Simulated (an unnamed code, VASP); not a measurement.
## SrTiO3 in VASP and in the unnamed code

INCAR

```
SYSTEM = SrTiO3
PREC = Accurate ; ENCUT = 520
EDIFF = 1E-6 ; ISMEAR = 0
SIGMA = 0.05 ; LREAL = .False.
LASPH = .True. ; NELM = 100
ALGO = Normal ; ISIF = 2
LWAVE = .False. ; LCHARG = .True.
GGA = PE ; LELF = .True.
LVHAR = .True. ; NBANDS = 51
```

File KPOINTS:

```
regular mesh
0
Gamma
  6 6 6
  0 0 0
```

The input POSCAR:

```
SrTiO3
1.0
   -3.9364035682      0.0000000000     -3.9364035682
    0.0000000000     -3.9364035682     -3.9364035682
   -3.9364035682     -3.9364035682      0.0000000000
Sr Ti O
2 2 6
Direct
    0.0011720811      0.0011720811     -0.0011720811
    0.5011720811      0.5011720811      0.4988279189
    0.2554484500      0.2554484500      0.2445515500
    0.7554484500      0.7554484500      0.7445515500
   -0.0072319110      0.4927680890      0.0072319110
    0.4927680890     -0.0072319110      0.5072319110
   -0.0072319110      0.4927680890      0.5072319110
    0.4927680890     -0.0072319110      0.0072319110
   -0.0082562673     -0.0082562673      0.5082562673
    0.4917437327      0.4917437327      0.0082562673
```

Input for the unnamed code:

```yaml
crystal:
  lattice:
    - [-3.9364035682, 0.0, -3.9364035682]
    - [0.0, -3.9364035682, -3.9364035682]
    - [-3.9364035682, -3.9364035682, 0.0]
  atoms:
    - { symbol: Sr, position: [0.0011720811, 0.0011720811, -0.0011720811] }
    - { symbol: Sr, position: [0.5011720811, 0.5011720811, 0.4988279189] }
    - { symbol: Ti, position: [0.25544845, 0.25544845, 0.24455155] }
    - { symbol: Ti, position: [0.75544845, 0.75544845, 0.74455155] }
    - { symbol: O, position: [-0.007231911, 0.492768089, 0.007231911] }
    - { symbol: O, position: [0.492768089, -0.007231911, 0.507231911] }
    - { symbol: O, position: [-0.007231911, 0.492768089, 0.507231911] }
    - { symbol: O, position: [0.492768089, -0.007231911, 0.007231911] }
    - { symbol: O, position: [-0.0082562673, -0.0082562673, 0.5082562673] }
    - { symbol: O, position: [0.4917437327, 0.4917437327, 0.0082562673] }
basis:
  ecutwfc: 420
kpoints:
  mp_grid: { grid: [6, 6, 6] }
hamiltonian:
  xc: pbe
scf:
  occupations: { method: gaussian, width: 0.05 }
output:
  forces: true
  stress: true
  eigenvalues: true
```

Change from the starting cell: mode 1 (-138.1 1/cm) frozen in, largest displacement +0.065 Å.

Alike in both runs: task single point; functional PBE; k mesh 6 × 6 × 6; occupations gaussian, width 0.05 eV; no spin polarisation.

|  | VASP | unnamed code |
| --- | --- | --- |
| version | VASP 6.6.1 | unnamed code |
| potentials or method | VASP PAW PBE potentials, release 64 (Sr_sv, Ti_sv, O) | scalar-relativistic, plane waves, PAW |
| plane-wave cutoff (eV) | 520 | 420 |
| valence electrons in the cell | 80 | 80 |

The unnamed code gave:

| Quantity | Value |
| --- | --- |
| gap on the k mesh at the Fermi level (eV) | 1.87 |
| least direct gap on the mesh (eV) | 1.87 |
| pressure (GPa) | 0.8 |
| traceless stress, the component that is largest in VASP (GPa) | 1.27 |
| rms of the force components (eV/Å) | 0.044 |

**Question.** Which values does VASP return?

**Answer.** gap on the k mesh at the Fermi level (eV): 1.84; least direct gap on the mesh (eV): 1.84; pressure (GPa): 1.4; traceless stress, the component that is largest in VASP (GPa): 1.31; rms of the force components (eV/Å): 0.059.

Atom by atom the forces differ by 0.016 eV/Å (rms over components). The functional is the same, so the differences come from potentials, cutoffs and numerics.

Run times:

|  | VASP | unnamed code |
| --- | --- | --- |
| wall time | not given | 3.9 s |
| run on | 1 core | 2 threads |
| processor | Intel Xeon Platinum 8488C (Sapphire Rapids) | Intel Xeon 6975P-C (Granite Rapids) |
| launch command | `mpirun -np 1 vasp_std > vasp.out` | `dft run input.yaml --threads 2 --pin off --max-ram 5120MiB --backend cpu --events-out ev --progress --plain --runs-dir out` |

Each time is that of a single run on a host shared with other jobs, which can slow it. A run may also have computed things that aren't shown. The unnamed code was a development build.
